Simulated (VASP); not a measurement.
Set up this calculation in VASP 6.6.1, as the native input.

```
Task                   : relaxation of cell and atoms
Functional             : BLYP
Dispersion             : D3(BJ)
Potentials or basis    : VASP PAW PBE potentials, release 64 (Tl_d, Cl)
Cutoff                 : 500 eV
k mesh                 : 7 × 7 × 7
Occupations            : fermi-dirac, width 0.05 eV
Spin                   : no spin polarisation
Dipole correction      : no
Further INCAR settings : ALGO = Normal; EDIFF = 1e-07; IBRION = 2; EDIFFG = -0.01; NSW = 60; ISIF = 3
```

The structure of TlCl lies in POSCAR:

```
TlCl
1.0
    3.8340000000      0.0000000000      0.0000000000
    0.0000000000      3.8340000000      0.0000000000
    0.0000000000      0.0000000000      3.8340000000
Tl Cl
1 1
Direct
    0.0000000000      0.0000000000      0.0000000000
    0.5000000000      0.5000000000      0.5000000000
```

One way to write it, as run:

INCAR

```
AGGAC = 1.0
AGGAX = 1.0
ALDAC = 0.0
ALDAX = 1.0
ALGO = Normal
EDIFF = 1E-7
EDIFFG = -0.01
ENCUT = 500
GGA = B5
GGA_COMPAT = F
IBRION = 2
ISIF = 3
ISMEAR = -1
IVDW = 12
LASPH = T
LCHARG = F
LREAL = F
LWAVE = F
NELM = 120
NELMIN = 4
NSW = 60
PREC = Accurate
SIGMA = 0.05
VDW_A1 = 0.4298
VDW_A2 = 4.2359
VDW_S6 = 1.0
VDW_S8 = 2.6996
```

KPOINTS

```
k-points
0
Gamma
  7 7 7
```

Potentials or basis: VASP PAW PBE potentials, release 64 (Tl_d, Cl).

Run with:

```sh
$ cat potpaw_PBE.64/Tl_d/POTCAR potpaw_PBE.64/Cl/POTCAR > POTCAR
$ mpirun -np 1 vasp_std > vasp.out
```

It gave:

```yaml
Relaxed_volume: 34.95 Å³/atom
Relaxed_cell: a = 4.119 Å, b = 4.119 Å, c = 4.119 Å, α = 90.00°, β = 90.00°, γ = 90.00°
Space_group_after_relaxing_to_0.05_Å: Pm-3m (No. 221)
Energy_gained_by_relaxing: 150.0 meV/atom
Ionic_steps: 9
Pressure_after_relaxing: 0.0 GPa
Band_gap_on_the_k_mesh: 2.79 eV, direct
Dispersion_energy_per_atom: -0.718 eV
```

Caveat: the volume moved by over 15 % at a fixed basis, so the end points are rough; the PAW data sets were made with another functional, which shifts forces and pressure a little; spin-orbit coupling is left out, which moves the levels of the heavy elements; the volume moved by +24 % from the deposited cell, more than functionals usually miss.

Wall time 86 s on 1 thread of Intel(R) Xeon(R) 6975P-C (Granite Rapids) (shared host), peak memory 0.17 GiB.
